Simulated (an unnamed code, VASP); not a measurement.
Bi in VASP and in the unnamed code

```
CELL_PARAMETERS angstrom
2.32566 1.37459 3.98985
-2.22034 1.32913 3.94439
0.01329 -2.58509 3.92775
ATOMIC_POSITIONS crystal
Bi 0.23389 0.23389 0.23389
Bi 0.76611 0.76611 0.76611
```

Change from the starting cell: equal xy, yz and zx shear strains of +2 %, crystal datasets.

Alike in both runs: task electric field gradients; functional PBEsol; k mesh 10 × 10 × 10; occupations fermi-dirac, width 0.03 eV; no spin polarisation.

|  | VASP | unnamed code |
| --- | --- | --- |
| version | VASP 6.6.1 | unnamed code |
| potentials or method | VASP PAW PBE potentials, release 64 (Bi_d), cutoff 520 eV | all-electron PAW with datasets made for the crystal, scalar-relativistic |

```csv
,VASP,unnamed code,unnamed code less VASP
pressure (GPa),-0.7,-0.6,+0.08
"traceless stress, the component that is largest in VASP (GPa)",-0.87,-0.87,-0.001
rms of the force components (eV/Å),0.101,0.099,-0.0024
size of Vzz on the site where it differs most (V/Å²),41.0,42.9,+1.94
```

VASP's potentials were made for PBE, not for PBEsol. Atom by atom the forces differ by 0.003 eV/Å (rms over components). The unnamed code ran all-electron here, and VASP with PAW potentials.

Spin-orbit coupling is off throughout.

Cost of the runs:

- unnamed code: 64 s of wall time on 1 thread of an Arm Neoverse V2, started by `dft run input.yaml --threads 1 --pin off --max-ram 3072MiB --backend cpu --events-out ev --progress --plain --runs-dir out`.

Each run was timed once on a host shared with other jobs, which can slow it. A time includes anything else that the run computed. The unnamed code was a development build.
